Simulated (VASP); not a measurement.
Input of a VASP 6.6.1 run:

The input INCAR:

```
SYSTEM = W
ALGO = Normal
EDIFF = 1E-6
ENCUT = 500
GGA = PS
GGA_COMPAT = .FALSE.
ISIF = 2
ISMEAR = 0
LASPH = .TRUE.
LCHARG = .TRUE.
LELF = .TRUE.
LREAL = .FALSE.
LVHAR = .TRUE.
LWAVE = .FALSE.
NBANDS = 13
NELM = 120
PREC = Accurate
SIGMA = 0.15
```

Contents of KPOINTS:

```
k-points
0
G
  20 20 20
  0 0 0
```

POSCAR

```
W
1.0
   -1.5493810000      1.5493810000      1.5493810000
    1.5493810000     -1.5493810000      1.5493810000
    1.5493810000      1.5493810000     -1.5493810000
W
1
Direct
    0.0000000000      0.0000000000      0.0000000000
```

Potentials or basis: VASP PAW PBE potentials, release 64 (W_sv).

The run is started by

```sh
$ cat potpaw_PBE.64/W_sv/POTCAR > POTCAR
$ mpirun -np 1 vasp_std > vasp.out
```

What does it give for the pressure?

20.2 GPa.

What does it give for the band gap on the k mesh?

Zero (bands 7 and 8 overlap by 7.00 eV).

Caveat: the cell differs from its parent crystal (strain -0.030 along x and y, -0.030 along z); the cell stands under pressure; the PAW data sets were made with another functional, which shifts forces and pressure a little; spin-orbit coupling is left out, which moves the levels of the heavy elements.

The PBEsol single point behind this took 26 s of wall time on one MPI rank of Intel Xeon (Emerald Rapids). The host was shared with other jobs, which can slow a run.
